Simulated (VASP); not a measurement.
**Se: relaxation of cell and atoms with PBEsol**

Se:

```
Se
1.0
    -1.41319    1.41319    1.41319
     1.41319   -1.41319    1.41319
     1.41319    1.41319   -1.41319
Se
1
Direct
  0.00000 0.00000 0.00000
```

This isn't the form of Se at room conditions, which is trigonal, of chains.

| Property | Result |
| --- | --- |
| Program | VASP 6.6.1 |
| Task | relaxation of cell and atoms |
| Functional | PBEsol |
| Potentials or basis | VASP PAW PBE potentials, release 64 (Se) |
| Cutoff | 600 eV |
| k mesh | 30 × 30 × 30 |
| Occupations | gaussian, width 0.03 eV |
| Spin | no spin polarisation |
| Target pressure | 148 GPa |
| Dipole correction | no |
| Further INCAR settings | ALGO = Normal; EDIFF = 1e-06; IBRION = 2; EDIFFG = -0.002; NSW = 100; ISIF = 3 |

The relaxed volume is 11.35 Å³/atom and the relaxed cell is a = 2.452 Å, b = 2.452 Å, c = 2.452 Å, α = 109.47°, β = 109.47°, γ = 109.47°. The space group after relaxing (to 0.1 Å) is Im-3m (No. 229), the energy change on relaxing (the run minimises the enthalpy) is -59.3 meV/atom and the ionic steps are 3. The pressure after relaxing is 148.0 GPa and the band gap on the k mesh is zero (bands 3 and 4 overlap by 14.87 eV).

Step by step:
| step | energy change (eV) | largest force (eV/Å) | pressure (GPa) | volume (Å³) |
| --- | --- | --- | --- | --- |
| 1 | 0.0000 | 0.0000 | 151.35 | 11.29 |
| 2 | -0.3435 | 0.0000 | 131.51 | 11.68 |
| 3 | -0.0593 | 0.0000 | 147.99 | 11.35 |

Final structure:
```yaml
crystal:
  lattice:
    - [-1.41583, 1.41583, 1.41583]
    - [1.41583, -1.41583, 1.41583]
    - [1.41583, 1.41583, -1.41583]
  atoms:
    - { symbol: Se, position: [0.00000, 0.00000, 0.00000] }
```

Levels at points of the mesh, in eV from the Fermi level:
| k point | band 1 | band 2 | band 3 | band 4 | band 5 | band 6 | band 7 |
| --- | --- | --- | --- | --- | --- | --- | --- |
| (0.00, 0.00, 0.00) | -23.66 | 7.29 | 7.29 | 7.29 | 13.93 | 13.93 | 13.93 |
| (0.50, 0.00, 0.00) | -15.49 | -13.02 | 0.44 | 3.88 | 7.28 | 7.92 | 21.78 |
| (0.50, 0.50, 0.50) | -8.04 | -6.32 | -6.32 | -6.32 | 0.35 | 0.35 | 29.96 |

Run time: 72 s on 1 thread of Intel(R) Xeon(R) Platinum 8259CL CPU @ 2.50GHz (Skylake/Cascade Lake), on a shared host, peak memory 0.2 GiB.

Caveat: the cell is relaxed towards a set pressure, so the run minimises the enthalpy, not the energy; the PAW data sets were made with another functional, which shifts forces and pressure a little.
